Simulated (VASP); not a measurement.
# AlAs (F-43m) in VASP: notebook

Runs on AlAs. Level: PBE. Tasks: single point.

Everything below comes from runs of VASP 6.6.1. Logs are shortened: lines on timing, memory, paths and dates and some standing lists are left out, and cuts for length are marked.

### Step 1. The cell of the first run

Symmetry: F-43m, No. 216, cubic system. The conventional cell has a = 5.710 Å, b = 5.710 Å, c = 5.710 Å, α = 90.00°, β = 90.00°, γ = 90.00°. Within 3.3 Å of Al (site symmetry -43m) lie 4 As at 2.47 Å. Within 3.3 Å of As (site symmetry -43m) lie 4 Al at 2.47 Å.

### Step 2. Single point, PBE

The input, INCAR:

```
PREC = Accurate
ENCUT = 500
EDIFF = 1E-6
ISMEAR = 0
SIGMA = 0.01
LREAL = F
LASPH = T
NELM = 120
ALGO = Normal
ISIF = 2
LWAVE = F
LCHARG = F
GGA = PE
NBANDS = 11
GGA_COMPAT = F
```

The input, KPOINTS:

```
Automatic mesh
0
Gamma
  2 2 2
```

The input, POSCAR:

```
AlAs
1.0
    0.0000000000      2.8549159000      2.8549159000
    2.8549159000      0.0000000000      2.8549159000
    2.8549159000      2.8549159000      0.0000000000
Al As
1 1
Direct
    0.0000000000      0.0000000000      0.0000000000
    0.2500000000      0.2500000000      0.2500000000
```

Potentials or basis: VASP PAW PBE potentials, release 64 (Al, As).

On the command line:

```
$ cat potpaw_PBE.64/Al/POTCAR potpaw_PBE.64/As/POTCAR > POTCAR
$ mpirun -np 1 vasp_std > vasp.out
```

OUTCAR:

```text
PREC = Accurate
   ENCUT = 500
   EDIFF = 1E-6
   ISMEAR = 0
   LREAL = F
   LASPH = T
   NELM = 120
   ISIF = 2
   GGA = PE

 ion  position               nearest neighbor table
   1  0.000  0.000  0.000-   2 2.47   2 2.47   2 2.47   2 2.47
   2  0.250  0.250  0.250-   1 2.47   1 2.47   1 2.47   1 2.47

  LATTYP: Found a face centered cubic cell.
 ALAT       =     5.7098318000

  Lattice vectors:

 A1 = (   0.0000000000,   2.8549159000,   2.8549159000)
 A2 = (   2.8549159000,   0.0000000000,   2.8549159000)
 A3 = (   2.8549159000,   2.8549159000,   0.0000000000)

Analysis of symmetry for initial positions (statically):
=====================================================================
 Subroutine PRICEL returns:
 Original cell was already a primitive cell.

 Routine SETGRP: Setting up the symmetry group for a
 face centered cubic supercell.

 Subroutine GETGRP returns: Found 24 space group operations
 (whereof 24 operations were pure point group operations)
 out of a pool of 48 trial point group operations.

The static configuration has the point symmetry T_d .

Analysis of symmetry for dynamics (positions and initial velocities):
=====================================================================
 Subroutine PRICEL returns:
 Original cell was already a primitive cell.

 Routine SETGRP: Setting up the symmetry group for a
 face centered cubic supercell.

 Subroutine GETGRP returns: Found 24 space group operations
 (whereof 24 operations were pure point group operations)
 out of a pool of 48 trial point group operations.

The dynamic configuration has the point symmetry T_d .

 Subroutine INISYM returns: Found 24 space group operations
 (whereof 24 operations are pure point group operations),
 and found     1 'primitive' translations

----------------------------------------------------------------------------------------

                                     Primitive cell

  volume of cell :      46.5382

  direct lattice vectors                    reciprocal lattice vectors
     0.000000000  2.854915900  2.854915900    -0.175136508  0.175136508  0.175136508
     2.854915900  0.000000000  2.854915900     0.175136508 -0.175136508  0.175136508
     2.854915900  2.854915900  0.000000000     0.175136508  0.175136508 -0.175136508

  length of vectors
     4.037460785  4.037460785  4.037460785     0.303345329  0.303345329  0.303345329

  position of ions in fractional coordinates (direct lattice)
     0.000000000  0.000000000  0.000000000
     0.250000000  0.250000000  0.250000000

  ion indices of the primitive-cell ions
   primitive index   ion index
                 1           1
                 2           2

----------------------------------------------------------------------------------------

 KPOINTS: Automatic mesh

Automatic generation of k-mesh.
 Grid dimensions read from file:
 generate k-points for:    2    2    2

 Generating k-lattice:

  Cartesian coordinates                     Fractional coordinates (reciprocal lattice)
    -0.087568254  0.087568254  0.087568254     0.500000000  0.000000000  0.000000000
     0.087568254 -0.087568254  0.087568254     0.000000000  0.500000000  0.000000000
     0.087568254  0.087568254 -0.087568254     0.000000000  0.000000000  0.500000000

  Length of vectors
     0.151672665  0.151672665  0.151672665

  Shift w.r.t. Gamma in fractional coordinates (k-lattice)
     0.000000000  0.000000000  0.000000000

 Subroutine IBZKPT returns following result:
 ===========================================

 Found      3 irreducible k-points:

 Following reciprocal coordinates:
            Coordinates               Weight
  0.000000  0.000000  0.000000      1.000000
  0.500000  0.000000  0.000000      4.000000
  0.500000  0.500000  0.000000      3.000000
   k-points           NKPTS =      3   k-points in BZ     NKDIM =      3   number of bands    NBANDS=     11
   number of dos      NEDOS =    301   number of ions     NIONS =      2
   total plane-waves  NPLWV =  27000
   dimension x,y,z NGX =    30 NGY =   30 NGZ =   30
   dimension x,y,z NGXF=    60 NGYF=   60 NGZF=   60
   ions per type =               1   1
   NGX,Y,Z   is equivalent  to a cutoff of  12.35, 12.35, 12.35 a.u.
   NGXF,Y,Z  is equivalent  to a cutoff of  24.71, 24.71, 24.71 a.u.
 SYSTEM =  unknown system
   PREC   = accura    normal or accurate (medium, high low for compatibility)
   ISTART =      0    job   : 0-new  1-cont  2-samecut
   ICHARG =      2    charge: 1-file 2-atom 10-const
   ISPIN  =      1    spin polarized calculation?
   LNONCOLLINEAR =      F non collinear calculations
   LSORBIT =      F    spin-orbit coupling
   LASPH  =      T    aspherical Exc in radial PAW
   ENCUT  =  500.0 eV  36.75 Ry    6.06 a.u.   7.36  7.36  7.36*2*pi/ulx,y,z
   NELM   =    120;   NELMIN=  2; NELMDL= -5     # of ELM steps
   EDIFF  = 0.1E-05   stopping-criterion for ELM
   LREAL  =      F    real-space projection
   EDIFFG = 0.1E-04   stopping-criterion for IOM
   NSW    =      0    number of steps for IOM
   IBRION =     -1    ionic relax: 0-MD 1-quasi-New 2-CG
   NFREE  =      0    steps in history (QN), initial steepest desc. (CG)
   ISIF   =      2    stress and relaxation
   ISYM   =      2    0-nonsym 1-usesym 2-fastsym
   POTIM  = 0.5000    time-step for ionic-motion
   TEBEG  =    0.0;   TEEND  =   0.0 temperature during run
   PSTRESS=    0.0 pullay stress
   NELECT =       8.0000    total number of electrons
   NUPDOWN=      -1.0000    fix difference up-down
   EMIN   =  10.00;   EMAX   =-10.00  energy-range for DOS
   EFERMI =   0.00;   METHOD = LEGACY
   ISMEAR =     0;   SIGMA  =   0.01  broadening in eV -4-tet -1-fermi 0-gaus
   EFERMI_NEDOS =   21; number of points for ismear=-14 and -15
   IALGO  =     38    algorithm
   IMIX   =      4    mixing-type and parameters
     AMIX     =   0.40;   BMIX     =  1.00
     AMIX_MAG =   1.60;   BMIX_MAG =  1.00
  volume/ion in A,a.u.               =      23.27       157.03
  Fermi-wavevector in a.u.,A,eV,Ry     =   0.910266  1.720153 11.273565  0.828584
  Thomas-Fermi vector in A             =   2.034408
   LORBIT       =      0    0 simple, 1 ext, 2 COOP (PROOUT), +10 PAW based schemes
   GGA     = PE    functional components
   LHFCALC =     F    Hartree Fock is set to
   AEXX    =    0.0000 exact exchange contribution
   IVDW    =     0    specifies the selected vdW correction
   LEPSILON=     F    determine dielectric tensor
   LRPA    =     F    only Hartree local field effects (RPA)
 non-spin polarized calculation
 Gauss-broadening in eV      SIGMA  =   0.01
  energy-cutoff  :      500.00
  volume of cell :       46.54
 maximum number of plane-waves:      1243
 NGX is ok and might be reduce to    30
   NGX = 15   NGY = 15   NGZ = 15

 number of electron       7.9999999 magnetization

 Free energy of the ion-electron system (eV)
  ---------------------------------------------------
  ext. energy  EPLUGINS =         0.00000000
  ---------------------------------------------------
  free energy    TOTEN  =        -7.43901395 eV

  energy without entropy =       -7.43901395  energy(sigma->0) =       -7.43901395

 E-fermi :   4.1286     XC(G=0):  -8.7465

 val. band max:        4.0086381643   @ k =   0.0000   0.0000   0.0000
 cond. band min:       5.3156862244   @ k =   0.5000   0.5000   0.0000
 fundamental gap:      1.3070480601
 Fermi energy:         4.1285828733

 k-point     1 :       0.0000    0.0000    0.0000
  band No.  band energies     occupation
      1      -7.7105      2.00000
      2       4.0086      2.00000
      3       4.0086      2.00000
      4       4.0086      2.00000
      5       5.8269      0.00000
      6       8.0273      0.00000
      7       8.0273      0.00000
      8       8.0273      0.00000
      9      12.6454      0.00000
     10      12.7614      0.00000
     11      12.7614      0.00000

 k-point     2 :       0.5000    0.0000    0.0000
  band No.  band energies     occupation
      1      -6.2891      2.00000
      2      -1.5892      2.00000
      3       3.1651      2.00000
      4       3.1651      2.00000
      5       5.9228      0.00000
      6       8.4580      0.00000
      7       8.4580      0.00000
      8      11.6355      0.00000
      9      15.0269      0.00000
     10      15.2623      0.00000
     11      15.2623      0.00000

 k-point     3 :       0.5000    0.5000    0.0000
  band No.  band energies     occupation
      1      -5.7296      2.00000
      2      -1.4869      2.00000
      3       1.8126      2.00000
      4       1.8126      2.00000
      5       5.3157      0.00000
      6       6.1445      0.00000
      7      14.0171      0.00000
      8      14.0171      0.00000
      9      15.5807      0.00000
     10      16.2978      0.00000
     11      16.2978      0.00000

------------------------ aborting loop because EDIFF is reached ----------------------------------------

  FORCE on cell =-STRESS in cart. coord.  units (eV):
  Direction    XX          YY          ZZ          XY          YZ          ZX
  --------------------------------------------------------------------------------------
  -------------------------------------------------------------------------------------
  Total        1.6529478      1.6529478      1.6529478      0.0000000      0.0000000     -0.0000000
  in kB       56.9062251     56.9062251     56.9062251      0.0000000      0.0000000     -0.0000000
  external PRESSURE =      56.9062251 kB  Pullay stress =       0.0000000 kB

 VOLUME and BASIS-vectors are now :
 -----------------------------------------------------------------------------
  energy-cutoff  :      500.00
  volume of cell :       46.54
      direct lattice vectors                 reciprocal lattice vectors
     0.000000000  2.854915900  2.854915900    -0.175136508  0.175136508  0.175136508
     2.854915900  0.000000000  2.854915900     0.175136508 -0.175136508  0.175136508
     2.854915900  2.854915900  0.000000000     0.175136508  0.175136508 -0.175136508

 POSITION                                       TOTAL-FORCE (eV/Angst)
 -----------------------------------------------------------------------------------
      0.00000      0.00000      0.00000        -0.000000      0.000000      0.000000
      1.42746      1.42746      1.42746         0.000000     -0.000000     -0.000000
 -----------------------------------------------------------------------------------
    total drift:                               -0.000000     -0.000000     -0.000000

  FREE ENERGIE OF THE ION-ELECTRON SYSTEM (eV)
  ---------------------------------------------------
  free  energy   TOTEN  =        -7.4390139517 eV

  energy  without entropy=       -7.4390139517  energy(sigma->0) =       -7.43901395
```

Wall time 5.4 s (1 thread of Intel Xeon 6975P-C, shared host); peak memory 0.16 GiB.

What came out:

| Item | Value |
| --- | --- |
| Free energy | -7.4390 eV |
| Pressure | 5.7 GPa |
| Band gap on the k mesh | 1.31 eV, indirect (least direct gap 1.82 eV) |

Levels at points of the mesh, in eV from the valence-band top:
```csv
k point,band 1,band 2,band 3,band 4,band 5,band 6,band 7,band 8,band 9
"(0.00, 0.00, 0.00)",-11.72,0.00,0.00,0.00,1.82,4.02,4.02,4.02,8.64
"(0.50, 0.00, 0.00)",-10.30,-5.60,-0.84,-0.84,1.91,4.45,4.45,7.63,11.02
"(0.50, 0.50, 0.00)",-9.74,-5.50,-2.20,-2.20,1.31,2.14,10.01,10.01,11.57
```

Caveat: the k points lie up to 0.95 Å⁻¹ apart. As with any semilocal functional, this PBE gap is likely too small.

### Step 3. Single point, PBE

This run uses another cell than the first one, of 20.63 Å³/atom, 0.887 times its volume.

INCAR is that of step 2.

The input, KPOINTS:

```
Automatic mesh
0
Gamma
  3 3 3
```

The input, POSCAR:

```
AlAs
1.0
    0.0000000000      2.7428411000      2.7428411000
    2.7428411000      0.0000000000      2.7428411000
    2.7428411000      2.7428411000      0.0000000000
Al As
1 1
Direct
    0.0000000000      0.0000000000      0.0000000000
    0.2500000000      0.2500000000      0.2500000000
```

Potentials or basis: VASP PAW PBE potentials, release 64 (Al, As).

On the command line:

```
$ cat potpaw_PBE.64/Al/POTCAR potpaw_PBE.64/As/POTCAR > POTCAR
$ mpirun -np 1 vasp_std > vasp.out
```

It took 4.3 s on 1 thread of Intel Xeon 6975P-C, shared host; peak memory 0.15 GiB.

Results (log left out):

* Free energy: -8.7324 eV
* Pressure: 13.4 GPa
* Band gap on the k mesh: 1.85 eV, indirect (least direct gap 2.82 eV)

Levels at points of the mesh, in eV from the valence-band top:
```
           k point  band 1  band 2  band 3  band 4  band 5  band 6  band 7  band 8  band 9
(0.00, 0.00, 0.00)  -12.43    0.00    0.00    0.00    2.82    4.38    4.38    4.38    9.13
```

Caveat: the k points lie up to 0.66 Å⁻¹ apart. PBE gaps usually lie below the measured ones, often by a third to a half.

### Step 4. Single point, PBE

This run uses another cell than the first one, of 20.63 Å³/atom, 0.887 times its volume.

The input, INCAR:

```
SYSTEM = AlAs
PREC = Accurate
ENCUT = 500
EDIFF = 1E-6
ISMEAR = 0
SIGMA = 0.01
LREAL = .FALSE.
LASPH = .TRUE.
NELM = 120
ALGO = Normal
ISIF = 2
LWAVE = .FALSE.
LCHARG = .FALSE.
GGA = PE
NBANDS = 11
GGA_COMPAT = .FALSE.
```

The input, KPOINTS:

```
Automatic mesh
0
G
  3 3 3
  0 0 0
```

POSCAR is that of step 3.

On the command line:

```
$ cat potpaw_PBE.64/Al/POTCAR potpaw_PBE.64/As/POTCAR > POTCAR
$ mpirun -np 1 vasp_std > vasp.out
```

Wall time 4.6 s (1 thread of Intel Xeon 6975P-C, shared host); peak memory 0.15 GiB.

The run converged. Its results:

```
Free energy            : -8.7324 eV
Pressure               : 13.4 GPa
Band gap on the k mesh : 1.85 eV, indirect (least direct gap 2.82 eV)
```

Levels at points of the mesh, in eV from the valence-band top:
| k point | band 1 | band 2 | band 3 | band 4 | band 5 | band 6 | band 7 | band 8 | band 9 |
| --- | --- | --- | --- | --- | --- | --- | --- | --- | --- |
| (0.00, 0.00, 0.00) | -12.43 | 0.00 | 0.00 | 0.00 | 2.82 | 4.38 | 4.38 | 4.38 | 9.13 |

Caveat: the k points lie up to 0.66 Å⁻¹ apart.

### Step 5. Single point, PBE

The input, INCAR:

```
SYSTEM = AlAs
PREC = Accurate
ENCUT = 500
EDIFF = 1E-6
ISMEAR = 0
SIGMA = 0.01
LREAL = .False.
LASPH = .True.
NELM = 120
ALGO = Normal
ISIF = 2
LWAVE = .False.
LCHARG = .False.
GGA = PE
NBANDS = 11
GGA_COMPAT = .False.
```

The input, KPOINTS:

```
regular mesh
0
Gamma
  3 3 3
  0 0 0
```

The input, POSCAR:

```
AlAs
1.0
    0.0000000000      2.8549159000      2.8549159000
    2.8549159000      0.0000000000      2.8549159000
    2.8549159000      2.8549159000      0.0000000000
Al As
1 1
Direct
    0.0000000000      0.0000000000      0.0000000000
    0.2500000000      0.2500000000      0.2500000000
```

On the command line:

```
$ cat potpaw_PBE.64/Al/POTCAR potpaw_PBE.64/As/POTCAR > POTCAR
$ mpirun -np 1 vasp_std > vasp.out
```

Run time: 5.5 s. Hardware: 1 thread of Intel Xeon 6975P-C, shared host; peak memory 0.16 GiB.

It converged, with:

```
Free energy            : -8.9646 eV
Pressure               : 1.9 GPa
Band gap on the k mesh : 1.84 eV, direct
```

Levels at points of the mesh, in eV from the valence-band top:
```csv
k point,band 1,band 2,band 3,band 4,band 5,band 6,band 7,band 8,band 9
"(0.00, 0.00, 0.00)",-11.72,0.00,0.00,0.00,1.84,4.17,4.17,4.17,8.70
```

Caveat: the k points lie up to 0.64 Å⁻¹ apart. A k mesh can miss the band edges.

### Step 6. Single point, PBE

The input, INCAR:

```
  PREC = Accurate
  ENCUT = 500
  EDIFF = 1E-6
  ISMEAR = 0
  SIGMA = 0.01
  LREAL = False
  LASPH = True
  NELM = 120
  ALGO = Normal
  ISIF = 2
  LWAVE = False
  LCHARG = True
  GGA = PE
  LELF = True
  LVHAR = True
  NBANDS = 11
  GGA_COMPAT = False
```

The input, KPOINTS:

```
regular mesh
0
Gamma
  3 3 3
```

POSCAR is that of step 5.

Potentials or basis: VASP PAW PBE potentials, release 64 (Al, As).

On the command line:

```
$ cat potpaw_PBE.64/Al/POTCAR potpaw_PBE.64/As/POTCAR > POTCAR
$ mpirun -np 1 vasp_std > vasp.out
```

Wall time 6.1 s (1 thread of Intel Xeon 6975P-C, shared host); peak memory 0.16 GiB.

The run converged. Its results:

```
Free energy            : -8.9646 eV
Pressure               : 1.9 GPa
Band gap on the k mesh : 1.84 eV, direct
```

Levels at points of the mesh, in eV from the valence-band top:
```tsv
k point	band 2	band 3	band 4	band 5	band 6	band 7
(0.00, 0.00, 0.00)	0.00	0.00	0.00	1.84	4.17	4.17
```

Caveat: the k points lie up to 0.64 Å⁻¹ apart. A hybrid or GW would open this gap; PBE tends to underestimate it.

### Step 7. The runs side by side

| cell | k mesh | gap on the mesh (eV) | pressure (GPa) |
| --- | --- | --- | --- |
| a = 4.037 Å, angles 60.0°, 2 atoms | 2 × 2 × 2 | 1.31 | 5.7 |
| a = 3.879 Å, angles 60.0°, 2 atoms | 3 × 3 × 3 | 1.85 | 13.4 |
| a = 4.037 Å, angles 60.0°, 2 atoms | 3 × 3 × 3 | 1.84 | 1.9 |

Alike in all rows: task single point; level PBE; potentials or basis VASP PAW PBE potentials, release 64 (Al, As); no spin polarisation; cutoff (eV) 500; smearing gaussian 0.01 eV.

Caveats: all runs use coarse meshes.

Total energies depend on the potentials used, so only differences within one code and one set of settings carry meaning.
